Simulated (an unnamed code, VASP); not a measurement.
## Two plane-wave programs on Gd

The input INCAR:

```
SYSTEM = Gd
PREC     = Accurate       ! precision mode
ENCUT    = 520            ! plane-wave cutoff, eV
EDIFF    = 1E-6           ! SCF threshold, eV
ISMEAR   = 0              ! smearing method
SIGMA    = 0.023          ! smearing width, eV
LREAL    = .FALSE.        ! projectors in reciprocal space
LASPH    = .TRUE.         ! aspherical terms in the spheres
NELM     = 150            ! most SCF steps
ALGO     = Normal         ! electronic algorithm
ISIF     = 2              ! what is computed and relaxed
LWAVE    = .FALSE.        ! write WAVECAR
LCHARG   = .FALSE.        ! write CHGCAR
ISPIN    = 2              ! spin polarisation
MAGMOM   = 7 7            ! initial moments
LORBIT   = 11             ! projections on sites
LMAXMIX  = 6              ! l up to which the mixer works
GGA      = PE             ! functional
NBANDS   = 29             ! bands
```

File KPOINTS:

```
regular mesh
0
G
  8 8 5
  0 0 0
```

Contents of POSCAR:

```
Gd
1.0
    3.6360000000      0.0000000000      0.0000000000
   -1.8180000000      3.1488683682      0.0000000000
    0.0000000000      0.0000000000      5.7826000000
Gd
2
Direct
    0.6666666667      0.3333333333      0.7500000000
    0.3333333333      0.6666666667      0.2500000000
```

The input input.yaml:

```yaml
crystal:
  lattice:
    - [3.636, 0.0, 0.0]
    - [-1.818, 3.1488683682, 0.0]
    - [0.0, 0.0, 5.7826]
  atoms:
    - { symbol: Gd, position: [0.6666666667, 0.3333333333, 0.75], spin: 7.0 }
    - { symbol: Gd, position: [0.3333333333, 0.6666666667, 0.25], spin: 7.0 }
hamiltonian:
  xc: pbe
  pseudopotentials: { kind: paw }
magnetization:
  spin_polarized: true
kpoints:
  mp_grid: { grid: [8, 8, 5] }
scf:
  occupations: { method: gaussian, width: 0.023 }
output:
  forces: true
  stress: true
  eigenvalues: true
  write_density: true
  write_potential: true
  elf: true
  volumetric_format: npy
```

Alike in both runs: task single point; functional PBE; k mesh 8 × 8 × 5; occupations gaussian, width 0.023 eV; collinear spin.

```csv
,VASP,unnamed code
version,VASP 6.6.1,unnamed code
potentials or method,"VASP PAW PBE potentials, release 64 (Gd)",unnamed-code PAW
plane-wave cutoff (eV),520,420
valence electrons in the cell,36,36
```

|  | VASP | unnamed code | unnamed code less VASP |
| --- | --- | --- | --- |
| gap on the k mesh at the Fermi level (eV) | none | none | - |
| pressure (GPa) | 0.5 | 0.6 | +0.12 |
| traceless stress, the component that is largest in VASP (GPa) | 0.24 | 0.25 | +0.013 |
| net moment per atom (μB) | 7.60 | 7.60 | 0.000 |
| size of the moment on the site where the two differ most (μB) | 6.98 | 7.33 | +0.346 |

Site moments also hang on the region over which each program counts them. A gap of «none» marks a metal or a gap that the smearing closes.

Neither program's run includes spin-orbit coupling.

Run times:

- unnamed code: 14 s of wall time on 2 threads of an Intel Xeon at 2.5 GHz (Skylake/Cascade Lake), started by `dft run input.yaml --threads 2 --pin off --max-ram 5632MiB --backend cpu --events-out ev --progress --plain --runs-dir out`.

Each run was timed once on a shared host, so it is rough. A run may also have computed things that aren't shown. The unnamed code was a development build. These times show the scale of the cost.
